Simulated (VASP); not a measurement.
# Mg2C (Fm-3m) in VASP: further runs, part 2 of 2

VASP 6.6.1. The steps go on from the part before.

## (3) Single point, PBE

INCAR

```
SYSTEM = Mg2C
PREC     = Accurate       ! precision mode
ENCUT    = 600            ! plane-wave cutoff, eV
EDIFF    = 1E-6           ! SCF threshold, eV
ISMEAR   = -5             ! smearing method
SIGMA    = 0.1            ! smearing width, eV
LREAL    = .False.        ! projectors in reciprocal space
LASPH    = .True.         ! aspherical terms in the spheres
NELM     = 120            ! most SCF steps
ALGO     = Normal         ! electronic algorithm
ISIF     = 2              ! what is computed and relaxed
LWAVE    = .False.        ! write WAVECAR
LCHARG   = .False.        ! write CHGCAR
GGA      = PE             ! functional
NBANDS   = 11             ! bands
GGA_COMPAT= .False.
```

KPOINTS

```
Automatic mesh
0
Gamma
  6 6 6
  0 0 0
```

POSCAR

```
Mg2C
1.0
    0.0000000000      2.7109426181      2.7109426181
    2.7109426181      0.0000000000      2.7109426181
    2.7109426181      2.7109426181      0.0000000000
C Mg
1 2
Direct
    0.0000000000      0.0000000000      0.0000000000
    0.2500000000      0.2500000000      0.2500000000
    0.7500000000      0.7500000000      0.7500000000
```

Potentials or basis: VASP PAW PBE potentials, release 64 (C, Mg).

Started as:

```
$ cat potpaw_PBE.64/C/POTCAR potpaw_PBE.64/Mg/POTCAR > POTCAR
$ mpirun -np 1 vasp_std > vasp.out
```

OUTCAR:

```text
SYSTEM = Mg2C
   PREC = Accurate
   ENCUT = 600
   EDIFF = 1E-6
   ISMEAR = -5
   LREAL = .False.
   LASPH = .True.
   NELM = 120
   ISIF = 2
   GGA = PE

 ion  position               nearest neighbor table
   1  0.000  0.000  0.000-   3 2.35   3 2.35   3 2.35   2 2.35   3 2.35   2 2.35   2 2.35   2 2.35

   2  0.250  0.250  0.250-   1 2.35   1 2.35   1 2.35   1 2.35   3 2.71   3 2.71   3 2.71   3 2.71
                             3 2.71   3 2.71
   3  0.750  0.750  0.750-   1 2.35   1 2.35   1 2.35   1 2.35   2 2.71   2 2.71   2 2.71   2 2.71
                             2 2.71   2 2.71

[... 414 lines left out ...]
  --------------------------------------------------------------------------------------
  -------------------------------------------------------------------------------------
  Total        0.4267879      0.4267879      0.4267879     -0.0000000     -0.0000000      0.0000000
  in kB       17.1605690     17.1605690     17.1605690     -0.0000000     -0.0000000      0.0000000
  external PRESSURE =      17.1605690 kB  Pullay stress =       0.0000000 kB

 VOLUME and BASIS-vectors are now :
 -----------------------------------------------------------------------------
  energy-cutoff  :      600.00
  volume of cell :       39.85
      direct lattice vectors                 reciprocal lattice vectors
     0.000000000  2.710942618  2.710942618    -0.184437692  0.184437692  0.184437692
     2.710942618  0.000000000  2.710942618     0.184437692 -0.184437692  0.184437692
     2.710942618  2.710942618  0.000000000     0.184437692  0.184437692 -0.184437692

 POSITION                                       TOTAL-FORCE (eV/Angst)
 -----------------------------------------------------------------------------------
      0.00000      0.00000      0.00000         0.000000      0.000000     -0.000000
      1.35547      1.35547      1.35547         0.000000      0.000000      0.000000
      4.06641      4.06641      4.06641        -0.000000     -0.000000     -0.000000
 -----------------------------------------------------------------------------------
    total drift:                                0.000000     -0.000000      0.000000

  FREE ENERGIE OF THE ION-ELECTRON SYSTEM (eV)
  ---------------------------------------------------
  free  energy   TOTEN  =       -11.4759500697 eV

  energy  without entropy=      -11.4759500697  energy(sigma->0) =      -11.47595007
```

stdout:

```text
POSCAR found type information on POSCAR C Mg
 POSCAR found :  2 types and       3 ions
 scaLAPACK will be used
 LDA part: xc-table for (Slater+PW92), standard interpolation
 POSCAR, INCAR and KPOINTS ok, starting setup
 FFT: planning ... GRIDC
 FFT: planning ... GRID_SOFT
 FFT: planning ... GRID
 WAVECAR not read
 entering main loop
```

Wall time 12 s (1 thread of Intel Xeon 8481C, shared host); peak memory 0.17 GiB.

What came out:

- Free energy: -11.4760 eV
- Pressure: 1.7 GPa
- Band gap on the k mesh: 0.73 eV (least direct gap 1.49 eV)

Levels at points of the mesh, in eV from the valence-band top:
| k point | band 1 | band 2 | band 3 | band 4 | band 5 | band 6 | band 7 | band 8 | band 9 |
| --- | --- | --- | --- | --- | --- | --- | --- | --- | --- |
| (0.00, 0.00, 0.00) | -10.70 | 0.00 | 0.00 | 0.00 | 1.49 | 6.61 | 6.61 | 6.61 | 9.67 |
| (0.50, 0.00, 0.00) | -9.16 | -4.75 | -0.42 | -0.42 | 3.45 | 5.62 | 5.62 | 5.90 | 11.30 |
| (0.50, 0.50, 0.00) | -8.68 | -4.04 | -1.53 | -1.53 | 0.73 | 4.12 | 9.00 | 9.36 | 9.36 |

Caveat: the structure was generated, so it needn't be the stable form of Mg2C; semilocal functionals underestimate gaps, and a narrow one can read as zero. A k mesh can miss the band edges.

## (4) Single point, PBE

INCAR

```
SYSTEM = Mg2C
PREC = Accurate
ENCUT = 600
EDIFF = 1E-6
ISMEAR = 0
SIGMA = 0.2
LREAL = .False.
LASPH = .True.
NELM = 120
ALGO = Normal
ISIF = 2
LWAVE = .False.
LCHARG = .False.
GGA = PE
NBANDS = 11
GGA_COMPAT = .False.
```

KPOINTS is that of step 3.

POSCAR is that of step 3.

Started as:

```
$ cat potpaw_PBE.64/C/POTCAR potpaw_PBE.64/Mg/POTCAR > POTCAR
$ mpirun -np 1 vasp_std > vasp.out
```

Wall time 11 s (1 thread of Intel Xeon 8481C, shared host); peak memory 0.17 GiB.

The run converged. Its results:

| Item | Value |
| --- | --- |
| Free energy | -11.4760 eV |
| Pressure | 1.7 GPa |
| Band gap on the k mesh | 0.73 eV (least direct gap 1.49 eV) |

Levels at points of the mesh, in eV from the valence-band top:
```csv
k point,band 2,band 3,band 4,band 5,band 6,band 7
"(0.00, 0.00, 0.00)",0.00,0.00,0.00,1.49,6.61,6.61
"(0.50, 0.00, 0.00)",-4.75,-0.42,-0.42,3.45,5.62,5.62
"(0.50, 0.50, 0.00)",-4.04,-1.53,-1.53,0.73,4.12,9.00
```

Caveat: the structure was generated, so it needn't be the stable form of Mg2C; semilocal functionals underestimate gaps, and a narrow one can read as zero. A k mesh can miss the band edges.

## (5) Single point, PBE

INCAR

```
PREC = Accurate
ENCUT = 600
EDIFF = 1E-6
ISMEAR = -1
SIGMA = 0.05
LREAL = False
LASPH = True
NELM = 120
ALGO = Normal
ISIF = 2
LWAVE = False
LCHARG = True
GGA = PE
LELF = True
LVHAR = True
NBANDS = 11
GGA_COMPAT = False
```

KPOINTS

```
Automatic mesh
0
Gamma
  6 6 6
```

POSCAR is that of step 4.

Started as:

```
$ cat potpaw_PBE.64/C/POTCAR potpaw_PBE.64/Mg/POTCAR > POTCAR
$ mpirun -np 1 vasp_std > vasp.out
```

It took 9 s on 1 thread of Intel Xeon 8481C, shared host; peak memory 0.17 GiB.

It converged, with:

```yaml
Free_energy: -11.4760 eV
Pressure: 1.7 GPa
Band_gap_on_the_k_mesh: 0.73 eV (least direct gap 1.49 eV)
```

Levels at points of the mesh, in eV from the valence-band top:
| k point | band 2 | band 3 | band 4 | band 5 | band 6 | band 7 |
| --- | --- | --- | --- | --- | --- | --- |
| (0.00, 0.00, 0.00) | 0.00 | 0.00 | 0.00 | 1.49 | 6.61 | 6.61 |
| (0.50, 0.00, 0.00) | -4.75 | -0.42 | -0.42 | 3.45 | 5.62 | 5.62 |
| (0.50, 0.50, 0.00) | -4.04 | -1.53 | -1.53 | 0.73 | 4.12 | 9.00 |

Caveat: the structure was generated, so it needn't be the stable form of Mg2C; semilocal functionals underestimate gaps, and a narrow one can read as zero. A k mesh can miss the band edges.

## (6) Overview

| smearing | gap on the mesh (eV) | pressure (GPa) |
| --- | --- | --- |
| gaussian 0.01 eV | 0.73 | 1.7 |
| tetrahedron | 0.73 | 1.7 |
| gaussian 0.2 eV | 0.73 | 1.7 |
| fermi-dirac 0.05 eV | 0.73 | 1.7 |

Alike in all rows: task single point; level PBE; potentials or basis VASP PAW PBE potentials, release 64 (C, Mg); no spin polarisation; cell as given; k mesh 6 × 6 × 6; cutoff (eV) 600.

Caveats: the structure was generated, so it needn't be the stable form of Mg2C; semilocal functionals underestimate gaps, and a narrow one can read as zero.

Total energies depend on the potentials used, so only differences within one code and one set of settings carry meaning.
